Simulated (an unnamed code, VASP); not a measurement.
## Two plane-wave programs on Ag

```
Ag
1.0
     0.00000    1.94094    2.04310
     1.94094    0.00000    2.04310
     1.94094    1.94094    0.00000
Ag
1
Direct
  0.00000 0.00000 0.00000
```

Change from the starting cell: strain -0.050 along x and y, +0.000 along z, atoms carried along.

Alike in both runs: task single point; functional PBE; k mesh 20 × 20 × 20; occupations gaussian, width 0.15 eV; no spin polarisation.

```csv
,VASP,unnamed code
version,VASP 6.6.1,unnamed code
potentials or method,"VASP PAW PBE potentials, release 64 (Ag)","scalar-relativistic, plane waves, PAW"
plane-wave cutoff (eV),520,420
valence electrons in the cell,11,19
```

The unnamed code gave:

* gap on the k mesh at the Fermi level (eV): none
* pressure (GPa): 20.8
* traceless stress, the component that is largest in VASP (GPa): -2.32

Question: Which values does VASP return?

Answer: gap on the k mesh at the Fermi level (eV): none; pressure (GPa): 20.4; traceless stress, the component that is largest in VASP (GPa): -2.30.

A gap of «none» marks a metal or a gap that the smearing closes. With one functional, cell and mesh, what is left measures potentials, basis and numerics. VASP's potentials hold 11 valence electrons a cell and the unnamed code's 19, so a difference there can come from the potentials and not from the codes.

How long it took:

|  | VASP | unnamed code |
| --- | --- | --- |
| wall time | not given | 7.4 s |
| run on | 1 core | 1 thread |
| processor | Intel Xeon Platinum 8375C (Ice Lake) | Arm Neoverse V1 |
| launch command | `mpirun -np 1 vasp_std > vasp.out` | `dft run input.yaml --threads 1 --pin off --max-ram 2560MiB --backend cpu --events-out ev --progress --plain --runs-dir out` |

Each time is that of a single run on a shared host, so it is rough. A run may also have computed things that aren't shown. The unnamed code was a development build. These times show the scale of the cost.
